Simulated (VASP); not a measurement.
Write the native input for VASP 6.6.1 that does the following.

| Property | Result |
| --- | --- |
| Task | single point |
| Functional | PBE |
| Potentials or basis | VASP PAW PBE potentials, release 64 (Ir) |
| Cutoff | 500 eV |
| k mesh | 20 × 20 × 20 |
| Occupations | gaussian, width 0.05 eV |
| Spin | no spin polarisation |
| Dipole correction | no |
| Further INCAR settings | ALGO = Normal; EDIFF = 1e-06; NBANDS = 10 |

The structure of Ir lies in POSCAR:

```
Ir
1.0
   -1.5825744495      1.5825744495      1.5825744495
    1.5825744495     -1.5825744495      1.5825744495
    1.5825744495      1.5825744495     -1.5825744495
Ir
1
Direct
    0.0000000000      0.0000000000      0.0000000000
```

This isn't the form of Ir at room conditions, which is fcc.

One way to write it, as run:

INCAR

```
PREC = Accurate ; ENCUT = 500
EDIFF = 1E-6 ; ISMEAR = 0
SIGMA = 0.05 ; LREAL = False
LASPH = True ; NELM = 120
ALGO = Normal ; ISIF = 2
LWAVE = False ; LCHARG = False
GGA = PE ; NBANDS = 10
GGA_COMPAT = False
```

KPOINTS

```
Automatic mesh
0
Gamma
  20 20 20
```

Potentials or basis: VASP PAW PBE potentials, release 64 (Ir).

The run is started by

```sh
$ cat potpaw_PBE.64/Ir/POTCAR > POTCAR
$ mpirun -np 1 vasp_std > vasp.out
```

Results of the run:

The pressure is -13.9 GPa and the band gap on the k mesh is zero (an odd number of electrons rules out a gap without spin polarisation).

Caveat: the cell stands under tension; spin-orbit coupling is left out, which moves the levels of the heavy elements.

Wall time 21 s on 1 thread of Intel Xeon 8481C (shared host), peak memory 0.16 GiB.
